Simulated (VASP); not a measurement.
Crystal: CoSi2.

```
Co Si
1.0
     0.00000    2.65642    2.65642
     2.65642    0.00000    2.65642
     2.65642    2.65642    0.00000
Co Si
1 2
Cartesian
  0.0000 0.0000 0.0000
  3.9846 3.9846 3.9846
  1.3282 1.3282 1.3282
```

Base run:

| Quantity | Value |
| --- | --- |
| Program | VASP 6.6.1 |
| Functional | LDA |
| Potentials or basis | VASP PAW LDA potentials, release 64 (Co, Si) |
| Cutoff | 600 eV |
| k mesh | 7 × 7 × 7 |
| Occupations | fermi-dirac, width 0.1 eV |
| Spin | no spin polarisation |

Its results: band gap on the k mesh zero (an odd number of electrons rules out a gap without spin polarisation); pressure -4.1 GPa.

Problem. The run is repeated on the same cell with these changes: functional from LDA to r2SCAN; potentials or basis from VASP PAW LDA potentials, release 64 (Co, Si) to VASP PAW PBE potentials, release 64 (Co, Si); cutoff from 600 eV to 660 eV. What comes out?

Solution. Band gap on the k mesh zero (an odd number of electrons rules out a gap without spin polarisation); pressure 0.1 GPa.

Caveats: an odd number of electrons without spin polarisation forces a metal; a magnetic or distorted state may lie lower; the cell stands under tension (at least some runs); the PAW data sets were made with another functional, which shifts forces and pressure a little (at least some runs).

Wall times with 3 atoms in the input: LDA single point, 16 s; r2SCAN single point, 59 s. They ran on one MPI rank of Intel Xeon 8481C. Launch command: `mpirun -np 1 vasp_std > vasp.out`. Each time covers all that its run computed. The hosts were shared, so the times are rough.
